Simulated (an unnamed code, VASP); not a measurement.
**Two plane-wave programs on TaC6N**

```
CELL_PARAMETERS angstrom
5.77288 0.00000 0.00000
0.00000 5.77288 0.00000
0.00000 0.00000 4.15801
ATOMIC_POSITIONS crystal
Ta 0.00000 0.00000 0.50000
C 0.50000 0.00000 0.50000
C 0.00000 0.50000 0.50000
C 0.23473 0.76527 0.00000
C 0.76527 0.23473 0.00000
C 0.23473 0.23473 0.00000
C 0.76527 0.76527 0.00000
N 0.50000 0.50000 0.50000
```

Change from the starting cell: species swapped into the CaMg6Zr type (P4/mmm, No. 123).

Alike in both runs: task relaxation of cell and atoms; functional PBE; k mesh 3 × 3 × 4; occupations gaussian, width 0.2 eV; no spin polarisation.

|  | VASP | unnamed code |
| --- | --- | --- |
| version | VASP 6.6.1 | unnamed code |
| potentials or method | VASP PAW PBE potentials, release 64 (Ta_pv, C, N), cutoff 600 eV | scalar-relativistic, plane waves, PAW |
| valence electrons in the cell | 40 | 42 |

VASP gave:

- gap on the k mesh at the Fermi level, each at its own relaxed structure (eV): none
- relaxed volume (Å³/atom): 10.03
- relaxed length of the cell vector where the two differ most in proportion (Å): 4.185

Q: Which values does the unnamed code return?

A: gap on the k mesh at the Fermi level, each at its own relaxed structure (eV): none; relaxed volume (Å³/atom): 9.94; relaxed length of the cell vector where the two differ most in proportion (Å): 4.171.

A gap of «none» marks a metal or a gap that the smearing closes. VASP's potentials hold 40 valence electrons a cell and the unnamed code's 42, so a difference there can come from the potentials and not from the codes.

The k mesh is coarse, so the values compare programs but aren't converged. Neither program's run includes spin-orbit coupling. Noted on VASP's run: the volume moved by over 15 %.

Run times:

- unnamed code: 42 s of wall time on 1 thread of an Intel Xeon Platinum 8488C (Sapphire Rapids), started by `dft run input.yaml --threads 1 --pin off --max-ram 2560MiB --backend cpu --events-out ev --progress --plain --runs-dir out`.

Each run was timed once on a shared host, so it is rough. The unnamed code's time covers its whole relaxation, of 13 steps. The unnamed code was a development build.
